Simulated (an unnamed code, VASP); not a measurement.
Two plane-wave programs on Pt

INCAR

```
SYSTEM = Pt
PREC     = Accurate       ! precision mode
ENCUT    = 520            ! plane-wave cutoff, eV
EDIFF    = 1E-6           ! SCF threshold, eV
ISMEAR   = -1             ! smearing method
SIGMA    = 0.05           ! smearing width, eV
LREAL    = .False.        ! projectors in reciprocal space
LASPH    = .True.         ! aspherical terms in the spheres
NELM     = 150            ! most SCF steps
ALGO     = Normal         ! electronic algorithm
ISIF     = 2              ! what is computed and relaxed
LWAVE    = .False.        ! write WAVECAR
LCHARG   = .True.         ! write CHGCAR
MAGMOM   = 0 0 1          ! initial moments
LORBIT   = 11             ! projections on sites
LSORBIT  = .True.         ! spin-orbit coupling
GGA_COMPAT= .False.      
LORBMOM  = .True.       
LMAXMIX  = 4              ! l up to which the mixer works
GGA      = B5             ! functional
ALDAX    = 1.0          
AGGAX    = 1.0          
AGGAC    = 1.0          
ALDAC    = 0.0          
LVHAR    = .True.       
NBANDS   = 21             ! bands
```

The input KPOINTS:

```
Automatic mesh
0
Gamma
  13 13 13
  0 0 0
```

Contents of POSCAR:

```
Pt
1.0
    0.0000000000      2.0255415881      2.0255415881
    2.0255415881      0.0000000000      2.0255415881
    2.0255415881      2.0255415881      0.0000000000
Pt
1
Direct
    0.0000000000      0.0000000000      0.0000000000
```

Input for the unnamed code:

```yaml
crystal:
  lattice:
    - [0.0, 2.0255415881, 2.0255415881]
    - [2.0255415881, 0.0, 2.0255415881]
    - [2.0255415881, 2.0255415881, 0.0]
  atoms:
    - { symbol: Pt, position: [0.0, 0.0, 0.0], spin: 1.0, spin_axis: [0, 0, 1] }
hamiltonian:
  xc: blyp
  pseudopotentials:
    kind: paw_fr
    paw:
      Pt: "pseudopotentials/Pt.paw"
basis:
  ecutwfc: 420
  fft_grid_basis: typed
kpoints:
  mp_grid: { grid: [13, 13, 13], shift: [0, 0, 0] }
magnetization:
  noncollinear: true
  spin_orbit: true
scf:
  occupations: { method: fermi_dirac, width: 0.05 }
```

Alike in both runs: task single point; functional BLYP; k mesh 13 × 13 × 13; occupations fermi-dirac, width 0.05 eV; non-collinear spin, spin-orbit coupling.

|  | VASP | unnamed code |
| --- | --- | --- |
| version | VASP 6.6.1 | unnamed code |
| potentials or method | VASP PAW PBE potentials, release 64 (Pt) | plane waves (420 eV) with PAW, fully relativistic with spin-orbit coupling |
| plane-wave cutoff (eV) | 520 | 420 |
| valence electrons in the cell | 10 | 18 |

VASP gave:

| Quantity | Value |
| --- | --- |
| net moment per atom (μB) | 0.01 |

Question: Which values does the unnamed code return?

Answer: net moment per atom (μB): 0.00.

VASP's potentials were made for PBE, not for BLYP. VASP's potentials hold 10 valence electrons a cell and the unnamed code's 18, so a difference there can come from the potentials and not from the codes. The unnamed code's warnings: seeded moment not kept.
